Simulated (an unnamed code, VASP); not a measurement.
# One calculation of SnO, two programs

```
Sn O
1.0
     3.82015    0.00030    0.00000
    -0.00031    3.82015    0.00000
     0.00000    0.00000   22.22607
Sn O
4 4
Direct
  0.99995 0.99995 0.20246
  0.49995 0.49995 0.30878
  0.66661 0.49995 0.54724
  0.16661 0.99995 0.65356
  0.99995 0.49995 0.25562
  0.49995 0.99995 0.25562
  0.66661 0.99994 0.60040
  0.16661 0.49994 0.60040
```

Alike in both runs: task single point; functional PBE; dispersion D3(BJ); k mesh 7 × 7 × 1; occupations gaussian, width 0.05 eV; no spin polarisation.

```csv
,VASP,unnamed code
version,VASP 6.6.1,unnamed code
potentials or method,"VASP PAW PBE potentials, release 64 (Sn_d, O)","scalar-relativistic, plane waves, PAW"
plane-wave cutoff (eV),520,420
valence electrons in the cell,80,80
```

The unnamed code gave:

```
gap on the k mesh at the Fermi level (eV) : 2.79
least direct gap on the mesh (eV)         : 2.82
rms of the force components (eV/Å)        : 0.010
```

Question: Which values does VASP return?

Answer: gap on the k mesh at the Fermi level (eV): 2.75; least direct gap on the mesh (eV): 2.78; rms of the force components (eV/Å): 0.046.

The unnamed code's warnings: structure snapped to symmetry.

How long it took:

|  | VASP | unnamed code |
| --- | --- | --- |
| wall time | not given | 27 s |
| run on | 1 core | 2 threads |
| processor | virtual AMD Turin | Intel Xeon at 2.5 GHz (Skylake/Cascade Lake) |
| launch command | `mpirun -np 1 vasp_std > vasp.out` | `dft run input.yaml --threads 2 --pin off --max-ram 6144MiB --backend cpu --events-out ev --progress --plain --runs-dir out` |

Each time is that of a single run on a shared host, so it is rough. A run may also have computed things that aren't shown. The unnamed code was a development build.
